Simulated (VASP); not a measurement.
# ZrH3 in VASP: notebook, part 2 of 2

VASP 6.6.1. The steps go on from the part before.

### Step 3. Single point, PBEsol

Contents of INCAR:

```
  ALGO = Normal
  EDIFF = 1E-6
  ENCUT = 500
  GGA = PS
  GGA_COMPAT = False
  ISIF = 2
  ISMEAR = -1
  LASPH = True
  LCHARG = True
  LELF = True
  LREAL = False
  LVHAR = True
  LWAVE = False
  NBANDS = 16
  NELM = 120
  PREC = Accurate
  SIGMA = 0.1
```

Contents of KPOINTS:

```
k-points
0
Gamma
  4 4 4
```

Contents of POSCAR:

```
ZrH3
1.0
    3.1260380000      0.0000000000      0.0000000000
    0.0000000000      3.1260380000      0.0000000000
    0.0000000000      0.0000000000      3.1260380000
Zr H
1 3
Direct
    0.0000059821      0.0000453264     -0.0000259451
   -0.0003169843      0.4952216560      0.4997845173
    0.4993179308     -0.0021225861      0.5012597960
    0.5004576732      0.5027988901      0.0013037217
```

Potentials or basis: VASP PAW PBE potentials, release 64 (Zr_sv, H).

Started as:

```sh
cat potpaw_PBE.64/Zr_sv/POTCAR potpaw_PBE.64/H/POTCAR > POTCAR
mpirun -np 1 vasp_std > vasp.out
```

OUTCAR:

```text
EDIFF = 1E-6
   ENCUT = 500
   GGA = PS
   ISIF = 2
   ISMEAR = -1
   LASPH = True
   LREAL = False
   NELM = 120
   PREC = Accurate

 ion  position               nearest neighbor table
   1  0.000  0.000  1.000-   2 2.20   2 2.20   4 2.20   4 2.21   3 2.21   3 2.21   3 2.21   3 2.21
                             4 2.22   4 2.22   2 2.22   2 2.22
   2  1.000  0.495  0.500-   1 2.20   1 2.20   1 2.22   1 2.22
   3  0.499  0.998  0.501-   1 2.21   1 2.21   1 2.21   1 2.21
   4  0.500  0.503  0.001-   1 2.20   1 2.21   1 2.22   1 2.22

  LATTYP: Found a simple cubic cell.
 ALAT       =     3.1260380000

  Lattice vectors:

 A1 = (   3.1260380000,   0.0000000000,   0.0000000000)
 A2 = (   0.0000000000,   3.1260380000,   0.0000000000)
 A3 = (   0.0000000000,   0.0000000000,   3.1260380000)

Analysis of symmetry for initial positions (statically):
=====================================================================
 Subroutine PRICEL returns:
 Original cell was already a primitive cell.

 Routine SETGRP: Setting up the symmetry group for a
 simple cubic supercell.

[... 165 lines left out ...]
  ---------------------------------------------------
  free energy    TOTEN  =       -20.22437700 eV

  energy without entropy =      -20.18012275  energy(sigma->0) =      -20.20224987

 E-fermi :   8.0583     XC(G=0): -11.3090

 val. band max:        7.8708086453   @ k =   0.0000   0.5000   0.0000
 cond. band min:       8.1754878636   @ k =   0.2500   0.5000   0.2500
 fundamental gap:      0.3046792183
 Fermi energy:         8.0583383219

 k-point     1 :       0.0000    0.0000    0.0000
  band No.  band energies     occupation
      1     -41.5001      2.00000
      2     -19.2478      2.00000
      3     -19.2478      2.00000
      4     -19.2477      2.00000
      5      -2.4208      2.00000
      6       3.5737      2.00000
[... 433 lines left out ...]
      3     -19.5211      2.00000
      4     -19.5199      2.00000
      5       0.3346      2.00000
      6       3.8858      2.00000
[... 8 lines left out ...]
     15      19.5080      0.00000
     16      19.5830      0.00000

 [... further k-points ...]
[... 5 lines left out ...]
  --------------------------------------------------------------------------------------
  -------------------------------------------------------------------------------------
  Total       -0.7380086     -0.7311035     -0.7369840      0.0002300      0.0001424     -0.0000772
  in kB      -38.7069761    -38.3448199    -38.6532407      0.0120605      0.0074683     -0.0040497
  external PRESSURE =     -38.5683455 kB  Pullay stress =       0.0000000 kB

 VOLUME and BASIS-vectors are now :
 -----------------------------------------------------------------------------
  energy-cutoff  :      500.00
  volume of cell :       30.55
      direct lattice vectors                 reciprocal lattice vectors
     3.126038000  0.000000000  0.000000000     0.319893744  0.000000000  0.000000000
     0.000000000  3.126038000  0.000000000     0.000000000  0.319893744  0.000000000
     0.000000000  0.000000000  3.126038000     0.000000000  0.000000000  0.319893744

 POSITION                                       TOTAL-FORCE (eV/Angst)
 -----------------------------------------------------------------------------------
      0.00002      0.00014      3.12596        -0.000128     -0.001679      0.000502
      3.12505      1.54808      1.56235         0.001233      0.020291      0.006412
      1.56089      3.11940      1.56696         0.002858      0.006476     -0.002377
      1.56445      1.57177      0.00408        -0.003963     -0.025088     -0.004536
 -----------------------------------------------------------------------------------
    total drift:                               -0.000003      0.000002      0.000006

  FREE ENERGIE OF THE ION-ELECTRON SYSTEM (eV)
  ---------------------------------------------------
  free  energy   TOTEN  =       -20.2243769998 eV

  energy  without entropy=      -20.1801227463  energy(sigma->0) =      -20.20224987
```

Wall time 15 s (1 thread of Intel Xeon 8259CL, shared host); peak memory 0.15 GiB.

What came out:

```yaml
Free_energy: -20.2244 eV
Pressure: -3.9 GPa
Largest_force: 0.026 eV/Å
```

Forces in eV/Å, atoms in the order of the input:
```
Zr   0.000 -0.002  0.001
H    0.001  0.020  0.006
H    0.003  0.006 -0.002
H   -0.004 -0.025 -0.005
```

Levels at points of the mesh, in eV from the Fermi level:
| k point | band 4 | band 5 | band 6 | band 7 | band 8 | band 9 | band 10 | band 11 |
| --- | --- | --- | --- | --- | --- | --- | --- | --- |
| (0.00, 0.00, 0.00) | -27.31 | -10.48 | -4.48 | -4.48 | 3.34 | 3.34 | 3.34 | 5.60 |
| (0.50, 0.00, 0.00) | -27.24 | -6.94 | -6.62 | -1.88 | -0.19 | 0.54 | 0.54 | 3.61 |
| (0.00, 0.50, 0.00) | -27.24 | -6.94 | -6.62 | -1.88 | -0.19 | 0.54 | 0.54 | 3.61 |
| (0.00, 0.00, 0.50) | -27.24 | -6.94 | -6.62 | -1.88 | -0.20 | 0.54 | 0.55 | 3.61 |
| (0.50, 0.50, 0.00) | -27.18 | -7.16 | -3.73 | -3.72 | -1.98 | 1.16 | 1.16 | 4.96 |
| (0.00, 0.50, 0.50) | -27.18 | -7.15 | -3.72 | -3.72 | -1.99 | 1.16 | 1.16 | 4.96 |
| (0.50, 0.00, 0.50) | -27.18 | -7.15 | -3.72 | -3.72 | -1.99 | 1.16 | 1.16 | 4.96 |
| (0.50, 0.50, 0.50) | -27.81 | -6.17 | -6.17 | -6.17 | 3.19 | 5.18 | 5.18 | 5.67 |

Caveat: the k points lie up to 0.50 Å⁻¹ apart; the PAW data sets were made with another functional, which shifts forces and pressure a little.

### Step 4. Single point, PBEsol

Contents of INCAR:

```
PREC = Accurate ; ENCUT = 500
EDIFF = 1E-6 ; ISMEAR = -1
SIGMA = 0.1 ; LREAL = False
LASPH = True ; NELM = 120
ALGO = Normal ; ISIF = 2
LWAVE = False ; LCHARG = False
GGA = PS ; NBANDS = 16
GGA_COMPAT = False
```

Contents of KPOINTS:

```
Automatic mesh
0
Gamma
  4 4 4
```

Contents of POSCAR:

```
ZrH3
1.0
    3.1260380000      0.0000000000      0.0000000000
    0.0000000000      3.1260380000      0.0000000000
    0.0000000000      0.0000000000      3.1260380000
Zr H
1 3
Direct
    0.0000119632      0.0000906396     -0.0000518865
   -0.0006330216      0.4904585743      0.4995739311
    0.4986380143     -0.0042401825      0.5025178391
    0.5009123392      0.5055787231      0.0026039543
```

Potentials or basis: VASP PAW PBE potentials, release 64 (Zr_sv, H).

Started as:

```sh
cat potpaw_PBE.64/Zr_sv/POTCAR potpaw_PBE.64/H/POTCAR > POTCAR
mpirun -np 1 vasp_std > vasp.out
```

OUTCAR:

```text
PREC = Accurate
   ENCUT = 500
   EDIFF = 1E-6
   ISMEAR = -1
   LREAL = False
   LASPH = True
   NELM = 120
   ISIF = 2
   GGA = PS

 ion  position               nearest neighbor table
   1  0.000  0.000  1.000-   2 2.19   2 2.19   4 2.20   4 2.20   3 2.20   3 2.21   3 2.21   3 2.22
                             4 2.22   4 2.22   2 2.23   2 2.23
   2  0.999  0.490  0.500-   1 2.19   1 2.19   1 2.23   1 2.23
   3  0.499  0.996  0.503-   1 2.20   1 2.21   1 2.21   1 2.22
   4  0.501  0.506  0.003-   1 2.20   1 2.20   1 2.22   1 2.22

[... 649 lines left out ...]

 [... further k-points ...]
[... 5 lines left out ...]
  --------------------------------------------------------------------------------------
  -------------------------------------------------------------------------------------
  Total       -0.7421367     -0.7156273     -0.7372817      0.0008965      0.0005658     -0.0003159
  in kB      -38.9234868    -37.5331251    -38.6688530      0.0470190      0.0296749     -0.0165664
  external PRESSURE =     -38.3751550 kB  Pullay stress =       0.0000000 kB

 VOLUME and BASIS-vectors are now :
 -----------------------------------------------------------------------------
  energy-cutoff  :      500.00
  volume of cell :       30.55
      direct lattice vectors                 reciprocal lattice vectors
     3.126038000  0.000000000  0.000000000     0.319893744  0.000000000  0.000000000
     0.000000000  3.126038000  0.000000000     0.000000000  0.319893744  0.000000000
     0.000000000  0.000000000  3.126038000     0.000000000  0.000000000  0.319893744

 POSITION                                       TOTAL-FORCE (eV/Angst)
 -----------------------------------------------------------------------------------
      0.00004      0.00028      3.12588        -0.000613     -0.005916      0.001188
      3.12406      1.53319      1.56169         0.002575      0.042316      0.012788
      1.55876      3.11278      1.57089         0.005963      0.013797     -0.004894
      1.56587      1.58046      0.00814        -0.007925     -0.050197     -0.009081
 -----------------------------------------------------------------------------------
    total drift:                               -0.000001      0.000006     -0.000004

  FREE ENERGIE OF THE ION-ELECTRON SYSTEM (eV)
  ---------------------------------------------------
  free  energy   TOTEN  =       -20.2234522531 eV

  energy  without entropy=      -20.1794190818  energy(sigma->0) =      -20.20143567
```

stdout:

```text
POSCAR found type information on POSCAR ZrH
 POSCAR found :  2 types and       4 ions
 scaLAPACK will be used
 -----------------------------------------------------------------------------
|                                                                             |
|                                                                             |
|     You enforced a specific xc type in the INCAR file but a different       |
|     I HOPE YOU KNOW WHAT YOU ARE DOING!                                     |
|                                                                             |
 -----------------------------------------------------------------------------

 LDA part: xc-table for (Slater+PW92), standard interpolation
 POSCAR, INCAR and KPOINTS ok, starting setup
 FFT: planning ... GRIDC
 FFT: planning ... GRID_SOFT
 FFT: planning ... GRID
 WAVECAR not read
 entering main loop
```

Wall time 14 s (1 thread of Intel Xeon 8259CL, shared host); peak memory 0.15 GiB.

What came out:

* Free energy: -20.2235 eV
* Pressure: -3.8 GPa
* Largest force: 0.052 eV/Å

Forces in eV/Å, atoms in the order of the input:
```
Zr  -0.001 -0.006  0.001
H    0.003  0.042  0.013
H    0.006  0.014 -0.005
H   -0.008 -0.050 -0.009
```

Caveat: the k points lie up to 0.50 Å⁻¹ apart; the PAW data sets were made with another functional, which shifts forces and pressure a little.

### Step 5. Single point, PBEsol

Contents of INCAR:

```
SYSTEM = ZrH3
ALGO     = Normal         ! electronic algorithm
EDIFF    = 1E-6           ! SCF threshold, eV
ENCUT    = 500            ! plane-wave cutoff, eV
GGA      = PS             ! functional
GGA_COMPAT= .FALSE.      
ISIF     = 2              ! what is computed and relaxed
ISMEAR   = -1             ! smearing method
LASPH    = .TRUE.         ! aspherical terms in the spheres
LCHARG   = .FALSE.        ! write CHGCAR
LREAL    = .FALSE.        ! projectors in reciprocal space
LWAVE    = .FALSE.        ! write WAVECAR
NBANDS   = 16             ! bands
NELM     = 120            ! most SCF steps
PREC     = Accurate       ! precision mode
SIGMA    = 0.1            ! smearing width, eV
```

Contents of KPOINTS:

```
k-points
0
G
  4 4 4
  0 0 0
```

Contents of POSCAR:

```
ZrH3
1.0
    3.1260380000      0.0000000000      0.0000000000
    0.0000000000      3.1260380000      0.0000000000
    0.0000000000      0.0000000000      3.1260380000
Zr H
1 3
Direct
    0.0000179393      0.0001359050     -0.0000778187
   -0.0009470804      0.4857273339      0.4993731112
    0.4979625862     -0.0063471677      0.5037722759
    0.5013609903      0.5083204368      0.0038972022
```

Started as:

```sh
cat potpaw_PBE.64/Zr_sv/POTCAR potpaw_PBE.64/H/POTCAR > POTCAR
mpirun -np 1 vasp_std > vasp.out
```

Run time: 14 s. Hardware: 1 thread of Intel Xeon 8259CL, shared host; peak memory 0.14 GiB.

It converged, with:

| Quantity | Value |
| --- | --- |
| Free energy | -20.2219 eV |
| Pressure | -3.8 GPa |
| Largest force | 0.077 eV/Å |

Forces in eV/Å, atoms in the order of the input:
```
Zr  -0.002 -0.015  0.002
H    0.004  0.067  0.019
H    0.009  0.023 -0.008
H   -0.012 -0.075 -0.014
```

Stress tensor (GPa, compression positive):
```
-3.93  0.01  0.00
 0.01 -3.63  0.01
 0.00  0.01 -3.86
```

Levels at points of the mesh, in eV from the Fermi level:
```
           k point  band 5  band 6  band 7  band 8  band 9  band 10
(0.00, 0.00, 0.00)  -10.48   -4.49   -4.48    3.35    3.35     3.35
(0.50, 0.00, 0.00)   -6.94   -6.62   -1.87   -0.20    0.54     0.56
(0.00, 0.50, 0.00)   -6.95   -6.62   -1.88   -0.18    0.54     0.54
(0.00, 0.00, 0.50)   -6.94   -6.62   -1.87   -0.25    0.54     0.61
(0.50, 0.50, 0.00)   -7.16   -3.73   -3.72   -1.97    1.16     1.17
(0.00, 0.50, 0.50)   -7.15   -3.73   -3.72   -1.98    1.16     1.16
(0.50, 0.00, 0.50)   -7.15   -3.73   -3.72   -1.98    1.17     1.17
(0.50, 0.50, 0.50)   -6.17   -6.17   -6.17    3.19    5.18     5.18
```

Caveat: the k points lie up to 0.50 Å⁻¹ apart; the PAW data sets were made with another functional, which shifts forces and pressure a little.
